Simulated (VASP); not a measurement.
Input of a VASP 6.6.1 run:

File INCAR:

```
PREC     = Accurate       # precision mode
ENCUT    = 520            # plane-wave cutoff, eV
EDIFF    = 1E-8           # SCF threshold, eV
ISMEAR   = -1             # smearing method
SIGMA    = 0.01           # smearing width, eV
LREAL    = F              # projectors in reciprocal space
LASPH    = T              # aspherical terms in the spheres
NELM     = 120            # most SCF steps
ALGO     = Normal         # electronic algorithm
ISIF     = 2              # what is computed and relaxed
LWAVE    = F              # write WAVECAR
LCHARG   = F              # write CHGCAR
GGA      = PE             # functional
LEFG     = T            
NBANDS   = 45             # bands
GGA_COMPAT= F
```

The input KPOINTS:

```
Automatic mesh
0
Gamma
  4 4 9
```

The input POSCAR:

```
Si3N4
1.0
    7.6170000000      0.0000000000      0.0000000000
   -3.8085000000      6.5965155006      0.0000000000
    0.0000000000      0.0000000000      2.9134000000
Si N
6 8
Direct
    0.1784000000      0.7749000000      0.2500000000
    0.4035000000      0.1784000000      0.7500000000
    0.2251000000      0.4035000000      0.2500000000
    0.8216000000      0.2251000000      0.7500000000
    0.5965000000      0.8216000000      0.2500000000
    0.7749000000      0.5965000000      0.7500000000
    0.3333333333      0.6666666667      0.2500000000
    0.6666666667      0.3333333333      0.7500000000
    0.3359000000      0.0328000000      0.2500000000
    0.3031000000      0.3359000000      0.7500000000
    0.9672000000      0.3031000000      0.2500000000
    0.6641000000      0.9672000000      0.7500000000
    0.6969000000      0.6641000000      0.2500000000
    0.0328000000      0.6969000000      0.7500000000
```

Potentials or basis: VASP PAW PBE potentials, release 64 (Si, N).

Launch:

```console
$ cat potpaw_PBE.64/Si/POTCAR potpaw_PBE.64/N/POTCAR > POTCAR
$ mpirun -np 1 vasp_std > vasp.out
```

Question: What does it give for the band gap on the k mesh?

Answer: 4.13 eV.

Question: Estimate the largest force.

Answer: 1.174 eV/Å.

Forces on the atoms (eV/Å):
```
Si   0.639 -0.985  0.000
Si   1.173  0.061  0.000
Si   0.534  1.046  0.000
Si  -0.639  0.985  0.000
Si  -1.173 -0.061  0.000
Si  -0.534 -1.046  0.000
N    0.000  0.000  0.000
N    0.000  0.000  0.000
N   -0.652  0.332  0.000
N   -0.614 -0.398  0.000
N    0.038 -0.731  0.000
N    0.652 -0.332  0.000
N    0.614  0.398  0.000
N   -0.038  0.731  0.000
```

Caveat: without QUAD_EFG the Cq values of the log hold for a quadrupole moment of 1 mb, not for the nuclei; forces of over 1 eV/Å act on the atoms, so gaps and moduli don't describe the material at rest. PBE gaps usually lie below the measured ones, often by a third to a half.

Timing: the VASP run behind this (14 atoms in its input) needed 6.1 min (wall time) on one MPI rank of virtual AMD Turin. The host was shared, so the time is rough.
